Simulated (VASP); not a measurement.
Write the native input for VASP 6.6.1 that does the following.

| Quantity | Value |
| --- | --- |
| Task | single point |
| Functional | PBE |
| Potentials or basis | VASP PAW PBE potentials, release 64 (Sr_sv, Al, O) |
| Cutoff | 520 eV |
| k mesh | 3 × 3 × 2 |
| Occupations | gaussian, width 0.1 eV |
| Spin | collinear spin, ferromagnetic start |
| Starting moments | [0.0, 0.0, 0.0, 0.0, 0.0, 0.0, 1.0, 1.0] μB |
| Dipole correction | no |
| Further INCAR settings | ALGO = Normal; EDIFF = 1e-06; NBANDS = 43 |

The structure of Sr2AlO lies in POSCAR:

```
Sr2AlO
1.0
    6.5833302088      0.0000000000      0.0000000000
   -3.2916651044      5.7013312024      0.0000000000
    0.0000000000      0.0000000000      8.8661999301
Sr Al O
4 2 2
Direct
    0.3333333333      0.6666666667      0.0000000000
    0.6666666667      0.3333333333      0.0000000000
    0.0000000000      0.0000000000      0.5000000000
    0.0000000000      0.0000000000      0.0000000000
    0.3333333333      0.6666666667      0.5000000000
    0.6666666667      0.3333333333      0.5000000000
    0.0000000000      0.0000000000      0.2473543260
    0.0000000000      0.0000000000      0.7526456740
```

The cell was generated, and may not be a known phase.

One way to write it, as run:

INCAR

```
SYSTEM = Sr2AlO
  PREC = Accurate
  ENCUT = 520
  EDIFF = 1E-6
  ISMEAR = 0
  SIGMA = 0.1
  LREAL = .FALSE.
  LASPH = .TRUE.
  NELM = 150
  ALGO = Normal
  ISIF = 2
  LWAVE = .FALSE.
  LCHARG = .FALSE.
  ISPIN = 2
  MAGMOM = 0 0 0 0 0 0 1 1
  LORBIT = 11
  GGA = PE
  NBANDS = 43
```

KPOINTS

```
regular mesh
0
G
  3 3 2
  0 0 0
```

Potentials or basis: VASP PAW PBE potentials, release 64 (Sr_sv, Al, O).

Launch:

```sh
$ cat potpaw_PBE.64/Sr_sv/POTCAR potpaw_PBE.64/Al/POTCAR potpaw_PBE.64/O/POTCAR > POTCAR
$ mpirun -np 1 vasp_std > vasp.out
```

It gave:

```yaml
Pressure: 0.1 GPa
Largest_force: 0.011 eV/Å
Net_moment: 0.72 μB per cell
Site_moments: Sr +0.07, -0.00, +0.04 (each value once); Al +0.00; O -0.01 μB
Valence_electrons_inside_the_program's_atomic_spheres: Sr 7.91, 8.08, 8.20 (each value once); Al 0.72; O 4.91
```

Caveat: the k points lie up to 0.37 Å⁻¹ apart; a moment this small can come from the mesh or the smearing.

Wall time 3.7 min on 1 thread of Intel(R) Xeon(R) 6975P-C (Granite Rapids) (shared host), peak memory 0.62 GiB.
